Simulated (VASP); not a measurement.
A run of VASP 6.6.1:

INCAR

```
SYSTEM = TiSi
ALGO = Normal
EDIFF = 1E-7
EDIFFG = -0.02
ENCUT = 500
GGA = PS
GGA_COMPAT = .False.
IBRION = 2
ISIF = 3
ISMEAR = -1
LASPH = .True.
LCHARG = .False.
LREAL = .False.
LWAVE = .False.
NELM = 120
NELMIN = 4
NSW = 80
PREC = Accurate
SIGMA = 0.1
```

The input KPOINTS:

```
k-points
0
Gamma
  7 9 9
  0 0 0
```

File POSCAR:

```
TiSi
1.0
    3.7989490000      0.0000000000      0.0000000000
    0.0000000000      1.8066970000      2.1394810000
    0.0000000000     -1.8066970000      2.1394810000
Ti Si
1 1
Direct
    0.0000000000      0.0448360000      0.0448360000
    0.5000000000      0.5566640000      0.5566640000
```

Potentials or basis: VASP PAW PBE potentials, release 64 (Ti_sv, Si).

Run with:

```console
$ cat potpaw_PBE.64/Ti_sv/POTCAR potpaw_PBE.64/Si/POTCAR > POTCAR
$ mpirun -np 1 vasp_std > vasp.out
```

Hardware: 1 thread of Intel Xeon 8481C, with other jobs on the host.

Question: Estimate the wall time of this run.

Answer: It took 2.8 min on 1 thread of Intel Xeon 8481C, on a shared host, peak memory 0.16 GiB. Counts: scf iterations 107, k points 100, ion steps 12.
